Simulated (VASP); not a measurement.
# Br (Pm-3m) in VASP: single point with PBEsol

Aim: the single point of Br with PBEsol.

All numbers are computed with VASP 6.6.1; they aren't measurements. Logs are shortened: lines on timing, memory, paths and dates and some standing lists are left out, and cuts for length are marked.

### 1 The cell of the first run

It takes space group Pm-3m (No. 221, cubic). Conventional cell: a = 5.709 Å, b = 5.709 Å, c = 5.709 Å, α = 90.00°, β = 90.00°, γ = 90.00°. Br (site symmetry 4/mmm) has 8 Br at 4.04 Å within 5.3 Å.

### 2 Single point, PBEsol

File INCAR:

```
ALGO = Normal
EDIFF = 1E-6
ENCUT = 500
GGA = PS
GGA_COMPAT = F
ISIF = 2
ISMEAR = -1
LASPH = T
LCHARG = F
LREAL = F
LWAVE = F
NBANDS = 18
NELM = 120
PREC = Accurate
SIGMA = 0.15
```

File KPOINTS:

```
k-points
0
Gamma
  4 4 4
```

File POSCAR:

```
Br
1.0
    5.7086660000      0.0000000000      0.0000000000
    0.0000000000      5.7086660000      0.0000000000
    0.0000000000      0.0000000000      5.7086660000
Br
3
Direct
    0.5000000000      0.0000000000      0.5000000000
    0.0000000000      0.5000000000      0.5000000000
    0.5000000000      0.5000000000      0.0000000000
```

Potentials or basis: VASP PAW PBE potentials, release 64 (Br).

The run is started by

```console
cat potpaw_PBE.64/Br/POTCAR > POTCAR
mpirun -np 1 vasp_std > vasp.out
```

OUTCAR:

```text
EDIFF = 1E-6
   ENCUT = 500
   GGA = PS
   ISIF = 2
   ISMEAR = -1
   LASPH = T
   LREAL = F
   NELM = 120
   PREC = Accurate

 ion  position               nearest neighbor table
   1  0.500  0.000  0.500-
   2  0.000  0.500  0.500-
   3  0.500  0.500  0.000-

  LATTYP: Found a simple cubic cell.
 ALAT       =     5.7086660000

  Lattice vectors:

 A1 = (   5.7086660000,   0.0000000000,   0.0000000000)
 A2 = (   0.0000000000,   5.7086660000,   0.0000000000)
 A3 = (   0.0000000000,   0.0000000000,   5.7086660000)

Analysis of symmetry for initial positions (statically):
=====================================================================
 Subroutine PRICEL returns:
 Original cell was already a primitive cell.

 Routine SETGRP: Setting up the symmetry group for a
 simple cubic supercell.

 Subroutine GETGRP returns: Found 48 space group operations
 (whereof 48 operations were pure point group operations)
 out of a pool of 48 trial point group operations.

The static configuration has the point symmetry O_h .

Analysis of symmetry for dynamics (positions and initial velocities):
=====================================================================
 Subroutine PRICEL returns:
 Original cell was already a primitive cell.

 Routine SETGRP: Setting up the symmetry group for a
 simple cubic supercell.

 Subroutine GETGRP returns: Found 48 space group operations
 (whereof 48 operations were pure point group operations)
 out of a pool of 48 trial point group operations.

The dynamic configuration has the point symmetry O_h .

 Subroutine INISYM returns: Found 48 space group operations
 (whereof 48 operations are pure point group operations),
 and found     1 'primitive' translations

----------------------------------------------------------------------------------------

                                     Primitive cell

  volume of cell :     186.0390

  direct lattice vectors                    reciprocal lattice vectors
     5.708666000  0.000000000  0.000000000     0.175172273  0.000000000  0.000000000
     0.000000000  5.708666000  0.000000000     0.000000000  0.175172273  0.000000000
     0.000000000  0.000000000  5.708666000     0.000000000  0.000000000  0.175172273

  length of vectors
     5.708666000  5.708666000  5.708666000     0.175172273  0.175172273  0.175172273

  position of ions in fractional coordinates (direct lattice)
     0.500000000  0.000000000  0.500000000
     0.000000000  0.500000000  0.500000000
     0.500000000  0.500000000  0.000000000

  ion indices of the primitive-cell ions
   primitive index   ion index
                 1           1
                 2           2
                 3           3

----------------------------------------------------------------------------------------

 KPOINTS: k-points

Automatic generation of k-mesh.
 Grid dimensions read from file:
 generate k-points for:    4    4    4

 Generating k-lattice:

  Cartesian coordinates                     Fractional coordinates (reciprocal lattice)
     0.043793068  0.000000000  0.000000000     0.250000000  0.000000000  0.000000000
     0.000000000  0.043793068  0.000000000     0.000000000  0.250000000  0.000000000
     0.000000000  0.000000000  0.043793068     0.000000000  0.000000000  0.250000000

  Length of vectors
     0.043793068  0.043793068  0.043793068

  Shift w.r.t. Gamma in fractional coordinates (k-lattice)
     0.000000000  0.000000000  0.000000000

 Subroutine IBZKPT returns following result:
 ===========================================

 Found     10 irreducible k-points:

 Following reciprocal coordinates:
            Coordinates               Weight
  0.000000  0.000000  0.000000      1.000000
  0.250000  0.000000  0.000000      6.000000
  0.500000  0.000000  0.000000      3.000000
  0.250000  0.250000  0.000000     12.000000
  0.500000  0.250000  0.000000     12.000000
  0.500000  0.500000  0.000000      3.000000
  0.250000  0.250000  0.250000      8.000000
  0.500000  0.250000  0.250000     12.000000
  0.500000  0.500000  0.250000      6.000000
  0.500000  0.500000  0.500000      1.000000
   k-points           NKPTS =     10   k-points in BZ     NKDIM =     10   number of bands    NBANDS=     18
   number of dos      NEDOS =    301   number of ions     NIONS =      3
   total plane-waves  NPLWV =  74088
   dimension x,y,z NGX =    42 NGY =   42 NGZ =   42
   dimension x,y,z NGXF=    84 NGYF=   84 NGZF=   84
   ions per type =               3
   NGX,Y,Z   is equivalent  to a cutoff of  12.23, 12.23, 12.23 a.u.
   NGXF,Y,Z  is equivalent  to a cutoff of  24.46, 24.46, 24.46 a.u.
 SYSTEM =  unknown system
   PREC   = accura    normal or accurate (medium, high low for compatibility)
   ISTART =      0    job   : 0-new  1-cont  2-samecut
   ICHARG =      2    charge: 1-file 2-atom 10-const
   ISPIN  =      1    spin polarized calculation?
   LNONCOLLINEAR =      F non collinear calculations
   LSORBIT =      F    spin-orbit coupling
   LASPH  =      T    aspherical Exc in radial PAW
   ENCUT  =  500.0 eV  36.75 Ry    6.06 a.u.  10.41 10.41 10.41*2*pi/ulx,y,z
   NELM   =    120;   NELMIN=  2; NELMDL= -5     # of ELM steps
   EDIFF  = 0.1E-05   stopping-criterion for ELM
   LREAL  =      F    real-space projection
   EDIFFG = 0.1E-04   stopping-criterion for IOM
   NSW    =      0    number of steps for IOM
   IBRION =     -1    ionic relax: 0-MD 1-quasi-New 2-CG
   NFREE  =      0    steps in history (QN), initial steepest desc. (CG)
   ISIF   =      2    stress and relaxation
   ISYM   =      2    0-nonsym 1-usesym 2-fastsym
   POTIM  = 0.5000    time-step for ionic-motion
   TEBEG  =    0.0;   TEEND  =   0.0 temperature during run
   PSTRESS=    0.0 pullay stress
   NELECT =      21.0000    total number of electrons
   NUPDOWN=      -1.0000    fix difference up-down
   EMIN   =  10.00;   EMAX   =-10.00  energy-range for DOS
   EFERMI =   0.00;   METHOD = LEGACY
   ISMEAR =    -1;   SIGMA  =   0.15  broadening in eV -4-tet -1-fermi 0-gaus
   EFERMI_NEDOS =   21; number of points for ismear=-14 and -15
   IALGO  =     38    algorithm
   IMIX   =      4    mixing-type and parameters
     AMIX     =   0.40;   BMIX     =  1.00
     AMIX_MAG =   1.60;   BMIX_MAG =  1.00
  volume/ion in A,a.u.               =      62.01       418.48
  Fermi-wavevector in a.u.,A,eV,Ry     =   0.791188  1.495129  8.516964  0.625979
  Thomas-Fermi vector in A             =   1.896679
   LORBIT       =      0    0 simple, 1 ext, 2 COOP (PROOUT), +10 PAW based schemes
   GGA     = PS    functional components
   LHFCALC =     F    Hartree Fock is set to
   AEXX    =    0.0000 exact exchange contribution
   IVDW    =     0    specifies the selected vdW correction
   LEPSILON=     F    determine dielectric tensor
   LRPA    =     F    only Hartree local field effects (RPA)
 non-spin polarized calculation
  energy-cutoff  :      500.00
  volume of cell :      186.04
 maximum number of plane-waves:      4748
 NGX is ok and might be reduce to    42
   NGX = 21   NGY = 21   NGZ = 21

 number of electron      20.9999999 magnetization

 Free energy of the ion-electron system (eV)
  ---------------------------------------------------
  ext. energy  EPLUGINS =         0.00000000
  ---------------------------------------------------
  free energy    TOTEN  =        -2.23944845 eV

  energy without entropy =       -1.47298490  energy(sigma->0) =       -1.85621668

 E-fermi :  -4.1002     XC(G=0):  -5.7010

 val. band max:       -4.1231723912   @ k =   0.5000   0.2500   0.0000
 cond. band min:      -4.0932078257   @ k =   0.2500   0.0000   0.0000
 fundamental gap:      0.0299645656
 Fermi energy:        -4.1002383838

 k-point     1 :       0.0000    0.0000    0.0000
  band No.  band energies     occupation
      1     -17.1184      2.00000
      2     -16.8370      2.00000
      3     -16.8370      2.00000
      4      -5.2954      1.99931
      5      -5.2954      1.99931
      6      -5.2954      1.99931
[... 10 lines left out ...]
     17       5.6126      0.00000
     18       5.6126      0.00000

 k-point     2 :       0.2500    0.0000    0.0000
  band No.  band energies     occupation
      1     -17.0832      2.00000
      2     -16.8735      2.00000
      3     -16.8362      2.00000
      4      -5.2013      1.99870
      5      -5.2013      1.99870
      6      -5.1695      1.99840
[... 10 lines left out ...]
     17       5.8083      0.00000
     18       5.8423      0.00000

 k-point     3 :       0.5000    0.0000    0.0000
  band No.  band energies     occupation
      1     -17.0259      2.00000
      2     -16.9322      2.00000
      3     -16.8354      2.00000
      4      -5.0661      1.99681
      5      -5.0661      1.99681
      6      -4.8377      1.98546
[... 10 lines left out ...]
     17       6.0464      0.00000
     18       6.0685      0.00000

 k-point     4 :       0.2500    0.2500    0.0000
  band No.  band energies     occupation
      1     -17.0517      2.00000
      2     -16.8840      2.00000
      3     -16.8568      2.00000
      4      -5.3000      1.99933
      5      -5.1018      1.99749
      6      -4.9256      1.99188
[... 10 lines left out ...]
     17       5.7237      0.00000
     18       5.7419      0.00000

 k-point     5 :       0.5000    0.2500    0.0000
  band No.  band energies     occupation
      1     -16.9978      2.00000
      2     -16.9310      2.00000
      3     -16.8630      2.00000
      4      -5.2178      1.99884
      5      -5.0811      1.99711
      6      -4.9496      1.99307
[... 10 lines left out ...]
     17       5.7998      0.00000
     18       6.3460      0.00000

 k-point     6 :       0.5000    0.5000    0.0000
  band No.  band energies     occupation
      1     -16.9306      2.00000
      2     -16.9298      2.00000
      3     -16.9298      2.00000
      4      -5.3135      1.99939
      5      -5.2349      1.99896
      6      -4.6908      1.96172
[... 10 lines left out ...]
     17       5.5903      0.00000
     18       6.2879      0.00000

 k-point     7 :       0.2500    0.2500    0.2500
  band No.  band energies     occupation
      1     -17.0248      2.00000
      2     -16.8830      2.00000
      3     -16.8830      2.00000
      4      -5.4486      1.99975
      5      -4.9655      1.99377
      6      -4.9655      1.99377
[... 10 lines left out ...]
     17       5.2496      0.00000
     18       6.3737      0.00000

 k-point     8 :       0.5000    0.2500    0.2500
  band No.  band energies     occupation
      1     -16.9773      2.00000
      2     -16.9298      2.00000
      3     -16.8820      2.00000
      4      -5.4829      1.99980
      5      -5.1008      1.99747
      6      -5.0167      1.99557
[... 10 lines left out ...]
     17       5.9136      0.00000
     18       6.2092      0.00000

 k-point     9 :       0.5000    0.5000    0.2500
  band No.  band energies     occupation
      1     -16.9290      2.00000
      2     -16.9286      2.00000
      3     -16.9286      2.00000
      4      -5.6184      1.99992
      5      -5.2259      1.99890
      6      -5.0495      1.99644
[... 10 lines left out ...]
     17       6.2163      0.00000
     18       6.2884      0.00000

 k-point    10 :       0.5000    0.5000    0.5000
  band No.  band energies     occupation
      1     -16.9275      2.00000
      2     -16.9275      2.00000
      3     -16.9275      2.00000
      4      -5.8042      1.99998
      5      -5.2168      1.99883
      6      -5.2168      1.99883
[... 10 lines left out ...]
     17       6.5597      0.00000
     18       6.5597      0.00000

------------------------ aborting loop because EDIFF is reached ----------------------------------------

  FORCE on cell =-STRESS in cart. coord.  units (eV):
  Direction    XX          YY          ZZ          XY          YZ          ZX
  --------------------------------------------------------------------------------------
  -------------------------------------------------------------------------------------
  Total       -2.4688250     -2.4688250     -2.4688250      0.0000000      0.0000000     -0.0000000
  in kB      -21.2616508    -21.2616508    -21.2616508      0.0000000      0.0000000     -0.0000000
  external PRESSURE =     -21.2616508 kB  Pullay stress =       0.0000000 kB

 VOLUME and BASIS-vectors are now :
 -----------------------------------------------------------------------------
  energy-cutoff  :      500.00
  volume of cell :      186.04
      direct lattice vectors                 reciprocal lattice vectors
     5.708666000  0.000000000  0.000000000     0.175172273  0.000000000  0.000000000
     0.000000000  5.708666000  0.000000000     0.000000000  0.175172273  0.000000000
     0.000000000  0.000000000  5.708666000     0.000000000  0.000000000  0.175172273

 POSITION                                       TOTAL-FORCE (eV/Angst)
 -----------------------------------------------------------------------------------
      2.85433      0.00000      2.85433         0.000000      0.000000      0.000000
      0.00000      2.85433      2.85433         0.000000      0.000000      0.000000
      2.85433      2.85433      0.00000         0.000000      0.000000      0.000000
 -----------------------------------------------------------------------------------
    total drift:                                0.000000     -0.000000     -0.000000

  FREE ENERGIE OF THE ION-ELECTRON SYSTEM (eV)
  ---------------------------------------------------
  free  energy   TOTEN  =        -2.2394484511 eV

  energy  without entropy=       -1.4729849030  energy(sigma->0) =       -1.85621668
```

Run time: 19 s. Hardware: 1 thread of Intel Xeon Platinum 8559C (Emerald Rapids), shared host; peak memory 0.24 GiB.

Results:

| Quantity | Value |
| --- | --- |
| Free energy | -2.2394 eV |
| Pressure | -2.1 GPa |
| Band gap on the k mesh | zero (an odd number of electrons rules out a gap without spin polarisation) |

Levels at points of the mesh, in eV from the Fermi level:
| k point | band 6 | band 7 | band 8 | band 9 | band 10 | band 11 | band 12 | band 13 | band 14 | band 15 |
| --- | --- | --- | --- | --- | --- | --- | --- | --- | --- | --- |
| (0.00, 0.00, 0.00) | -1.20 | -0.32 | -0.32 | -0.32 | 0.08 | 0.08 | 0.08 | 5.97 | 7.67 | 8.88 |
| (0.50, 0.00, 0.00) | -0.74 | -0.66 | -0.50 | -0.50 | -0.40 | -0.05 | -0.05 | 7.53 | 7.78 | 8.86 |
| (0.50, 0.50, 0.00) | -0.59 | -0.56 | -0.56 | -0.49 | -0.49 | 0.03 | 0.11 | 8.46 | 8.74 | 8.74 |
| (0.50, 0.50, 0.50) | -1.12 | -1.12 | 0.03 | 0.03 | 0.11 | 0.11 | 0.11 | 7.56 | 8.75 | 8.75 |

Caveat: the PAW data sets were made with another functional, which shifts forces and pressure a little; an odd number of electrons without spin polarisation forces a metal; a magnetic or distorted state may lie lower.

The gap in the log of VASP goes by the Fermi energy; the results here count the filled bands.